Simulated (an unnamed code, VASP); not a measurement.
One calculation of B3C4, two programs

```
CELL_PARAMETERS angstrom
5.10000 0.00000 0.00000
-2.55000 4.41673 0.00000
0.00000 0.00000 3.20000
ATOMIC_POSITIONS crystal
B 0.50000 0.00000 0.00000
B 0.00000 0.50000 0.00000
B 0.50000 0.50000 0.00000
C 0.66667 0.83333 0.00000
C 0.66667 0.33333 0.00000
C 0.16667 0.33333 0.00000
C 0.16667 0.83333 0.00000
```

Alike in both runs: task relaxation of cell and atoms; functional PBE; k mesh 4 × 4 × 5; occupations gaussian, width 0.2 eV; no spin polarisation.

|  | VASP | unnamed code |
| --- | --- | --- |
| version | VASP 6.6.1 | unnamed code |
| potentials or method | VASP PAW PBE potentials, release 64 (B, C) | scalar-relativistic, plane waves, PAW |
| plane-wave cutoff (eV) | 600 | 420 |
| valence electrons in the cell | 25 | 25 |

|  | VASP | unnamed code | unnamed code less VASP |
| --- | --- | --- | --- |
| gap on the k mesh at the Fermi level, each at its own relaxed structure (eV) | none | none | - |
| relaxed volume (Å³/atom) | 12.25 | 12.98 | +0.727 |
| relaxed length of the cell vector where the two differ most in proportion (Å) | 3.155 | 3.369 | +0.2139 |

A gap of «none» marks a metal or a gap that the smearing closes. One of these differences is far larger than is usual between the two programs; its cause wasn't traced.

The k mesh is coarse, so the values compare programs but aren't converged. Noted on VASP's run: the volume moved by over 15 %.

Wall times: PBE cell relaxation in the unnamed code, 17 s on one thread of Intel Xeon at 2.7 GHz. The times give a sense of scale, and aren't a controlled comparison. The hosts were shared with other jobs. The unnamed code was a development build.
